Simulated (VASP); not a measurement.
Write the native input for VASP 6.6.1 that does the following.

```
Task                   : relaxation of cell and atoms
Functional             : LDA
Potentials or basis    : VASP PAW LDA potentials, release 64 (Mo_sv, S)
Cutoff                 : 600 eV
k mesh                 : 10 × 10 × 10
Occupations            : fermi-dirac, width 0.05 eV
Spin                   : no spin polarisation
Dipole correction      : no
Further INCAR settings : ALGO = Normal; EDIFF = 1e-06; IBRION = 2; EDIFFG = -0.01; NSW = 60; ISIF = 3
```

The structure of MoS2 lies in POSCAR:

```
MoS2
1.0
    1.5800000000      0.9122134253      6.1500000000
   -1.5800000000      0.9122134253      6.1500000000
    0.0000000000     -1.8244268506      6.1500000000
Mo S
1 2
Direct
    0.0000000000      0.0000000000      0.0000000000
    0.4170000000      0.4170000000      0.4170000000
    0.2500000000      0.2500000000      0.2500000000
```

One way to write it, as run:

INCAR

```
ALGO = Normal
EDIFF = 1E-6
EDIFFG = -0.01
ENCUT = 600
IBRION = 2
ISIF = 3
ISMEAR = -1
LASPH = T
LCHARG = F
LREAL = F
LWAVE = F
NELM = 60
NSW = 60
PREC = Accurate
SIGMA = 0.05
```

KPOINTS

```
k-points
0
Gamma
  10 10 10
```

Potentials or basis: VASP PAW LDA potentials, release 64 (Mo_sv, S).

Run with:

```console
$ cat potpaw_LDA.64/Mo_sv/POTCAR potpaw_LDA.64/S/POTCAR > POTCAR
$ mpirun -np 1 vasp_std > vasp.out
```

It gave:

The relaxed volume is 16.92 Å³/atom, the relaxed cell is a = 6.255 Å, b = 6.255 Å, c = 6.255 Å, α = 28.96°, β = 28.96°, γ = 28.96° and the space group after relaxing (to 0.1 Å) is R3m (No. 160). The energy gained by relaxing is 5.7 meV/atom and the ionic steps are 16. The pressure after relaxing is 0.0 GPa and the largest force after relaxing is 0.004 eV/Å. The band gap on the k mesh is 0.74 eV (least direct gap 2.05 eV).

It took 53 min on 1 thread of Intel(R) Xeon(R) Platinum 8488C (Sapphire Rapids) (shared host), peak memory 0.4 GiB.
